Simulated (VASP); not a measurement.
Here is a VASP 6.6.1 calculation.

The input INCAR:

```
PREC = Accurate
ENCUT = 600
EDIFF = 1E-6
ISMEAR = 0
SIGMA = 0.01
LREAL = F
LASPH = T
NELM = 200
ALGO = Normal
ISIF = 2
LWAVE = F
LCHARG = F
ISPIN = 2
MAGMOM = 0 0 0 2.54 0 0 0 0
LORBIT = 11
LMAXMIX = 4
GGA = PE
NBANDS = 34
GGA_COMPAT = F
```

Contents of KPOINTS:

```
Automatic mesh
0
Gamma
  10 10 10
```

POSCAR

```
Al3CrN4
1.0
    4.1052829395      0.0000000000      0.0000000000
    0.0000000000      4.1052829395      0.0000000000
    0.0000000000      0.0000000000      4.1052829395
Al Cr N
3 1 4
Direct
    0.5000000000      0.0000000000      0.5000000000
    0.0000000000      0.5000000000      0.5000000000
    0.5000000000      0.5000000000      0.0000000000
    0.0000000000      0.0000000000      0.0000000000
    0.5000000000      0.5000000000      0.5000000000
    0.0000000000      0.5000000000      0.0000000000
    0.5000000000      0.0000000000      0.0000000000
    0.0000000000      0.0000000000      0.5000000000
```

Potentials or basis: VASP PAW PBE potentials, release 64 (Al, Cr_pv, N).

Command:

```bash
$ cat potpaw_PBE.64/Al/POTCAR potpaw_PBE.64/Cr_pv/POTCAR potpaw_PBE.64/N/POTCAR > POTCAR
$ mpirun -np 1 vasp_std > vasp.out
```

Q: Estimate the pressure.

A: -0.2 GPa.

Q: What does it give for the site moments?

A: Al +0.01; Cr +2.68; N +0.01, +0.02 (each value once) μB.

Caveat: a cell with one magnetic atom can't hold antiferromagnetic order, which such compounds often take.

The PBE single point behind this (8 atoms in its input) took 9.2 min (wall time) on one MPI rank of virtual AMD Turin. The host was shared, so the time is rough.
